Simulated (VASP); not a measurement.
# AlGa3Sb2 (P3m1) in VASP: single point with PBE

Aim: the single point of AlGa3Sb2 with PBE.

All numbers are computed with VASP 6.6.1; they aren't measurements. Logs are shortened: lines on timing, memory, paths and dates and some standing lists are left out, and cuts for length are marked.

### 1 The cell of the first run

The structure is trigonal, space group P3m1 (No. 156). Conventional cell: a = 4.121 Å, b = 4.121 Å, c = 9.629 Å, α = 90.00°, β = 90.00°, γ = 120.00°. Within 3.7 Å of Al (site symmetry 3m) lie 3 Sb at 2.80 Å and 4 Ga at 2.86 to 3.21 Å. Within 3.9 Å of Ga (site symmetry 3m) lie 3 Al at 2.86 Å and 6 Sb at 2.89 to 3.89 Å and 1 Ga at 3.25 Å. Within 3.8 Å of Ga (site symmetry 3m) lie 4 Ga at 2.86 to 3.25 Å and 3 Sb at 2.87 Å. Within 3.8 Å of Ga (site symmetry 3m) lie 3 Ga at 2.86 Å and 3 Sb at 2.94 Å and 1 Al at 3.21 Å. Sb (site symmetry 3m) has 3 Al at 2.80 Å and 3 Ga at 2.94 Å within 3.7 Å. Within 3.8 Å of Sb (site symmetry 3m) lie 6 Ga at 2.87 to 2.89 Å.

### 2 Single point, PBE

POSCAR

```
AlGa3Sb2
1.0
    4.1205230882      0.0000000000      0.0000000000
   -2.0602615441      3.5684776713      0.0000000000
    0.0000000000      0.0000000000      9.6288269835
Al Ga Sb
1 3 2
Direct
    0.3333333333      0.6666666667      0.5860217933
    0.6666666667      0.3333333333      0.4208167395
    0.6666666667      0.3333333333      0.0837463965
    0.3333333333      0.6666666667      0.9190794931
    0.0000000000      0.0000000000      0.7401155593
    0.0000000000      0.0000000000      0.2502200282
```

INCAR.step1

```
SYSTEM = AlGa3Sb2
ALGO     = Normal         ! electronic algorithm
EDIFF    = 1E-6           ! SCF threshold, eV
ENCUT    = 400            ! plane-wave cutoff, eV
GGA      = PE             ! functional
GGA_COMPAT= .FALSE.      
ISIF     = 2              ! what is computed and relaxed
ISMEAR   = 0              ! smearing method
LASPH    = .TRUE.         ! aspherical terms in the spheres
LCHARG   = .TRUE.         ! write CHGCAR
LORBIT   = 11             ! projections on sites
LREAL    = .FALSE.        ! projectors in reciprocal space
LWAVE    = .FALSE.        ! write WAVECAR
NBANDS   = 35             ! bands
NEDOS    = 2001           ! points of the DOS
NELM     = 120            ! most SCF steps
PREC     = Accurate       ! precision mode
SIGMA    = 0.1            ! smearing width, eV
```

KPOINTS.step1

```
k-points
0
G
  12 12 4
  0 0 0
```

INCAR.step2

```
SYSTEM = AlGa3Sb2
ALGO     = Normal         ! electronic algorithm
EDIFF    = 1E-6           ! SCF threshold, eV
ENCUT    = 400            ! plane-wave cutoff, eV
GGA      = PE             ! functional
GGA_COMPAT= .FALSE.      
ICHARG   = 11             ! starting density
ISIF     = 2              ! what is computed and relaxed
ISMEAR   = -5             ! smearing method
LASPH    = .TRUE.         ! aspherical terms in the spheres
LCHARG   = .FALSE.        ! write CHGCAR
LORBIT   = 10             ! projections on sites
LREAL    = .FALSE.        ! projectors in reciprocal space
LWAVE    = .FALSE.        ! write WAVECAR
NEDOS    = 2001           ! points of the DOS
NELM     = 120            ! most SCF steps
PREC     = Accurate       ! precision mode
SIGMA    = 0.1            ! smearing width, eV
```

KPOINTS.step2

```
k-points
0
G
  18 18 6
  0 0 0
```

Potentials or basis: VASP PAW PBE potentials, release 64 (Al, Ga_d, Sb).

On the command line:

```sh
$ cat potpaw_PBE.64/Al/POTCAR potpaw_PBE.64/Ga_d/POTCAR potpaw_PBE.64/Sb/POTCAR > POTCAR
$ cp INCAR.step1 INCAR
$ cp KPOINTS.step1 KPOINTS
$ mpirun -np 1 vasp_std > vasp.out
$ cp INCAR.step2 INCAR
$ cp KPOINTS.step2 KPOINTS
$ mpirun -np 1 vasp_std > vasp.out
```

OUTCAR:

```text
SYSTEM = AlGa3Sb2
   EDIFF = 1E-6
   ENCUT = 400
   GGA = PE
   ICHARG = 11
   ISIF = 2
   ISMEAR = -5
   LASPH = .TRUE.
   LORBIT = 10
   LREAL = .FALSE.
   NELM = 120
   PREC = Accurate

 ion  position               nearest neighbor table
   1  0.333  0.667  0.586-   5 2.80   5 2.80   5 2.80   2 2.86   2 2.86   2 2.86
   2  0.667  0.333  0.421-   1 2.86   1 2.86   1 2.86   6 2.89   6 2.89   6 2.89
   3  0.667  0.333  0.084-   4 2.86   4 2.86   4 2.86   6 2.87   6 2.87   6 2.87
   4  0.333  0.667  0.919-   3 2.86   3 2.86   3 2.86   5 2.94   5 2.94   5 2.94
   5  0.000  0.000  0.740-   1 2.80   1 2.80   1 2.80   4 2.94   4 2.94   4 2.94
   6  0.000  0.000  0.250-   3 2.87   3 2.87   3 2.87   2 2.89   2 2.89   2 2.89

  LATTYP: Found a hexagonal cell.
 ALAT       =     4.1205230882
 C/A-ratio  =     2.3367972409

  Lattice vectors:

 A1 = (   4.1205230882,   0.0000000000,   0.0000000000)
 A2 = (  -2.0602615441,   3.5684776713,   0.0000000000)
 A3 = (   0.0000000000,   0.0000000000,   9.6288269835)

Analysis of symmetry for initial positions (statically):
=====================================================================
 Subroutine PRICEL returns:
 Original cell was already a primitive cell.

 Routine SETGRP: Setting up the symmetry group for a
 hexagonal supercell.

 Subroutine GETGRP returns: Found  6 space group operations
 (whereof  6 operations were pure point group operations)
 out of a pool of 24 trial point group operations.

The static configuration has the point symmetry C_3v.

Analysis of symmetry for dynamics (positions and initial velocities):
=====================================================================
 Subroutine PRICEL returns:
 Original cell was already a primitive cell.

 Routine SETGRP: Setting up the symmetry group for a
 hexagonal supercell.

 Subroutine GETGRP returns: Found  6 space group operations
 (whereof  6 operations were pure point group operations)
 out of a pool of 24 trial point group operations.

The dynamic configuration has the point symmetry C_3v.

 Subroutine INISYM returns: Found  6 space group operations
 (whereof  6 operations are pure point group operations),
 and found     1 'primitive' translations

----------------------------------------------------------------------------------------

                                     Primitive cell

  volume of cell :     141.5822

  direct lattice vectors                    reciprocal lattice vectors
     4.120523088  0.000000000  0.000000000     0.242687634  0.140115771  0.000000000
    -2.060261544  3.568477671  0.000000000     0.000000000  0.280231542  0.000000000
     0.000000000  0.000000000  9.628826983     0.000000000  0.000000000  0.103854810

  length of vectors
     4.120523088  4.120523088  9.628826983     0.280231542  0.280231542  0.103854810

  position of ions in fractional coordinates (direct lattice)
     0.333333333  0.666666667  0.586021793
     0.666666667  0.333333333  0.420816739
     0.666666667  0.333333333  0.083746396
     0.333333333  0.666666667  0.919079493
     0.000000000  0.000000000  0.740115559
     0.000000000  0.000000000  0.250220028

  ion indices of the primitive-cell ions
   primitive index   ion index
                 1           1
                 2           2
                 3           3
                 4           4
                 5           5
                 6           6

----------------------------------------------------------------------------------------

 KPOINTS: k-points

Automatic generation of k-mesh.
 Grid dimensions read from file:
 generate k-points for:   18   18    6

 Generating k-lattice:

  Cartesian coordinates                     Fractional coordinates (reciprocal lattice)
     0.013482646  0.007784209  0.000000000     0.055555556 -0.000000000  0.000000000
     0.000000000  0.015568419  0.000000000     0.000000000  0.055555556  0.000000000
     0.000000000  0.000000000  0.017309135     0.000000000  0.000000000  0.166666667

  Length of vectors
     0.015568419  0.015568419  0.017309135

  Shift w.r.t. Gamma in fractional coordinates (k-lattice)
     0.000000000  0.000000000  0.000000000

 TETIRR: Found   2825 inequivalent tetrahedra from    11664

 Subroutine IBZKPT returns following result:
 ===========================================

 Found    202 irreducible k-points:

 Following reciprocal coordinates:
            Coordinates               Weight
  0.000000  0.000000  0.000000      1.000000
  0.055556  0.000000  0.000000      6.000000
  0.111111  0.000000  0.000000      6.000000
  0.166667  0.000000  0.000000      6.000000
  0.222222 -0.000000  0.000000      6.000000
  0.277778  0.000000  0.000000      6.000000
[... 16 lines left out ...]
  0.333333  0.111111  0.000000     12.000000
  0.388889  0.111111  0.000000     12.000000
 [... further k-points ...]
   k-points           NKPTS =    202   k-points in BZ     NKDIM =    202   number of bands    NBANDS=     31
   number of dos      NEDOS =   2001   number of ions     NIONS =      6
   total plane-waves  NPLWV =  50176
   dimension x,y,z NGX =    28 NGY =   28 NGZ =   64
   dimension x,y,z NGXF=    56 NGYF=   56 NGZF=  128
   ions per type =               1   3   2
   NGX,Y,Z   is equivalent  to a cutoff of  11.30, 11.30, 11.05 a.u.
   NGXF,Y,Z  is equivalent  to a cutoff of  22.59, 22.59, 22.10 a.u.
 SYSTEM =  AlGa3Sb2
   PREC   = accura    normal or accurate (medium, high low for compatibility)
   ISTART =      0    job   : 0-new  1-cont  2-samecut
   ICHARG =     11    charge: 1-file 2-atom 10-const
   ISPIN  =      1    spin polarized calculation?
   LNONCOLLINEAR =      F non collinear calculations
   LSORBIT =      F    spin-orbit coupling
   LASPH  =      T    aspherical Exc in radial PAW
   ENCUT  =  400.0 eV  29.40 Ry    5.42 a.u.   6.72  6.72 15.70*2*pi/ulx,y,z
   NELM   =    120;   NELMIN=  2; NELMDL=  0     # of ELM steps
   EDIFF  = 0.1E-05   stopping-criterion for ELM
   LREAL  =      F    real-space projection
   EDIFFG = 0.1E-04   stopping-criterion for IOM
   NSW    =      0    number of steps for IOM
   IBRION =     -1    ionic relax: 0-MD 1-quasi-New 2-CG
   NFREE  =      0    steps in history (QN), initial steepest desc. (CG)
   ISIF   =      2    stress and relaxation
   ISYM   =      2    0-nonsym 1-usesym 2-fastsym
   POTIM  = 0.5000    time-step for ionic-motion
   TEBEG  =    0.0;   TEEND  =   0.0 temperature during run
   PSTRESS=    0.0 pullay stress
   NELECT =      52.0000    total number of electrons
   NUPDOWN=      -1.0000    fix difference up-down
   EMIN   =  10.00;   EMAX   =-10.00  energy-range for DOS
   EFERMI =   0.00;   METHOD = LEGACY
   ISMEAR =    -5;   SIGMA  =   0.10  broadening in eV -4-tet -1-fermi 0-gaus
   EFERMI_NEDOS =   21; number of points for ismear=-14 and -15
   IALGO  =     38    algorithm
   IMIX   =      4    mixing-type and parameters
     AMIX     =   0.40;   BMIX     =  1.00
     AMIX_MAG =   1.60;   BMIX_MAG =  1.00
  volume/ion in A,a.u.               =      23.60       159.24
  Fermi-wavevector in a.u.,A,eV,Ry     =   1.172393  2.215501 18.701265  1.374504
  Thomas-Fermi vector in A             =   2.308822
   LORBIT       =     10    0 simple, 1 ext, 2 COOP (PROOUT), +10 PAW based schemes
   GGA     = PE    functional components
   LHFCALC =     F    Hartree Fock is set to
   AEXX    =    0.0000 exact exchange contribution
   IVDW    =     0    specifies the selected vdW correction
   LEPSILON=     F    determine dielectric tensor
   LRPA    =     F    only Hartree local field effects (RPA)
 non-spin polarized calculation
 Fermi weights with tetrahedron method with Bloechl corrections
  energy-cutoff  :      400.00
  volume of cell :      141.58
 maximum number of plane-waves:      2591
 NGX is ok and might be reduce to    28

 number of electron      51.9999977 magnetization

 Free energy of the ion-electron system (eV)
  ---------------------------------------------------
  ext. energy  EPLUGINS =         0.00000000
  ---------------------------------------------------
  free energy    TOTEN  =       -20.46759046 eV

  energy without entropy =      -20.46759046  energy(sigma->0) =      -20.46759046

 E-fermi :   5.6993     XC(G=0):  -9.9597

 val. band max:        5.8190535499   @ k =   0.0000   0.0000   0.0000
 cond. band min:       5.6184981546   @ k =   0.3889  -0.0000   0.5000
 fundamental gap:     -0.2005553953
 Fermi energy:         5.6992659023

 k-point     1 :       0.0000    0.0000    0.0000
  band No.  band energies     occupation
      1      -9.1371      2.00000
      2      -9.1371      2.00000
      3      -9.0662      2.00000
      4      -9.0528      2.00000
      5      -9.0528      2.00000
      6      -9.0039      2.00000
[... 23 lines left out ...]
     30       8.2630      0.00000
     31       8.2631      0.00000

 k-point     2 :       0.0556    0.0000    0.0000
  band No.  band energies     occupation
      1      -9.1367      2.00000
      2      -9.1365      2.00000
      3      -9.0656      2.00000
      4      -9.0529      2.00000
      5      -9.0516      2.00000
      6      -9.0048      2.00000
[... 23 lines left out ...]
     30       8.0419      0.00000
     31       8.2563      0.00000

 k-point     3 :       0.1111    0.0000    0.0000
  band No.  band energies     occupation
      1      -9.1356      2.00000
      2      -9.1347      2.00000
      3      -9.0640      2.00000
      4      -9.0527      2.00000
      5      -9.0482      2.00000
      6      -9.0072      2.00000
[... 23 lines left out ...]
     30       8.5587      0.00000
     31       8.5663      0.00000

 k-point     4 :       0.1667    0.0000    0.0000
  band No.  band energies     occupation
      1      -9.1339      2.00000
      2      -9.1313      2.00000
      3      -9.0633      2.00000
      4      -9.0505      2.00000
      5      -9.0427      2.00000
      6      -9.0110      2.00000
[... 635 lines left out ...]
     30       8.5181      0.00000
     31       8.8066      0.00000

 k-point    23 :       0.3333    0.1111    0.0000
  band No.  band energies     occupation
      1      -9.1305      2.00000
      2      -9.0912      2.00000
      3      -9.0647      2.00000
      4      -9.0356      2.00000
      5      -9.0262      2.00000
      6      -9.0072      2.00000
[... 23 lines left out ...]
     30       8.4729      0.00000
     31       8.7667      0.00000

 k-point    24 :       0.3889    0.1111    0.0000
  band No.  band energies     occupation
      1      -9.1301      2.00000
      2      -9.0791      2.00000
      3      -9.0657      2.00000
      4      -9.0418      2.00000
      5      -9.0197      2.00000
      6      -9.0077      2.00000
[... 23 lines left out ...]
     30       8.4077      0.00000
     31       8.6730      0.00000

 [... further k-points ...]

------------------------ aborting loop because EDIFF is reached ----------------------------------------

  FORCE on cell =-STRESS in cart. coord.  units (eV):
  Direction    XX          YY          ZZ          XY          YZ          ZX
  --------------------------------------------------------------------------------------
  -------------------------------------------------------------------------------------
  Total        0.0321510      0.0321510     -0.2219118      0.0000000      0.0000000      0.0000000
  in kB        0.3638284      0.3638284     -2.5112060      0.0000000      0.0000000      0.0000000
  external PRESSURE =      -0.5945164 kB  Pullay stress =       0.0000000 kB

 VOLUME and BASIS-vectors are now :
 -----------------------------------------------------------------------------
  energy-cutoff  :      400.00
  volume of cell :      141.58
      direct lattice vectors                 reciprocal lattice vectors
     4.120523088  0.000000000  0.000000000     0.242687634  0.140115771  0.000000000
    -2.060261544  3.568477671  0.000000000     0.000000000  0.280231542  0.000000000
     0.000000000  0.000000000  9.628826983     0.000000000  0.000000000  0.103854810

 POSITION                                       TOTAL-FORCE (eV/Angst)
 -----------------------------------------------------------------------------------
     -0.00000      2.37899      5.64270        -0.000000     -0.000000     -0.007484
      2.06026      1.18949      4.05197        -0.000000      0.000000     -0.009418
      2.06026      1.18949      0.80638         0.000000     -0.000000      0.014048
     -0.00000      2.37899      8.84966         0.000000      0.000000      0.013667
      0.00000      0.00000      7.12644        -0.000000     -0.000000     -0.005857
      0.00000      0.00000      2.40933        -0.000000     -0.000000     -0.004955
 -----------------------------------------------------------------------------------
    total drift:                               -0.006885      0.003972     -0.002604

  FREE ENERGIE OF THE ION-ELECTRON SYSTEM (eV)
  ---------------------------------------------------
  free  energy   TOTEN  =       -20.4675904632 eV

  energy  without entropy=      -20.4675904632  energy(sigma->0) =      -20.46759046

 total charge

# of ion       s       p       d       tot
------------------------------------------
    1        0.456   0.289   0.000   0.745
    2        1.012   0.575   9.949  11.536
    3        1.016   0.557   9.952  11.525
    4        1.036   0.510   9.951  11.497
    5        1.158   1.268   0.032   2.458
    6        1.178   1.210   0.031   2.419
--------------------------------------------------
tot          5.857   4.408  29.915  40.180
```

It took 6.4 min on 1 thread of Oxide Virtual Turin-like, shared host; peak memory 0.57 GiB.

Results:

| Quantity | Value |
| --- | --- |
| Valence electrons inside the program's atomic spheres | Al 0.74; Ga 11.54, 11.53, 11.50; Sb 2.46, 2.42 |

Levels at points of the mesh, in eV from the Fermi level:
```tsv
k point	band 23	band 24	band 25	band 26	band 27	band 28	band 29	band 30
(0.00, 0.00, 0.00)	0.12	0.12	0.33	1.41	1.67	2.33	2.33	2.56
(0.50, 0.00, 0.00)	-2.11	-1.68	-1.25	-1.11	-0.72	0.67	1.46	1.69
(0.00, 0.00, 0.50)	-0.10	0.09	0.09	1.70	1.78	2.26	2.26	2.46
(0.50, 0.00, 0.50)	-3.13	-1.80	-1.68	-0.35	-0.06	1.93	1.96	2.17
```

Caveat: spin-orbit coupling is left out, which moves the levels of the heavy elements.
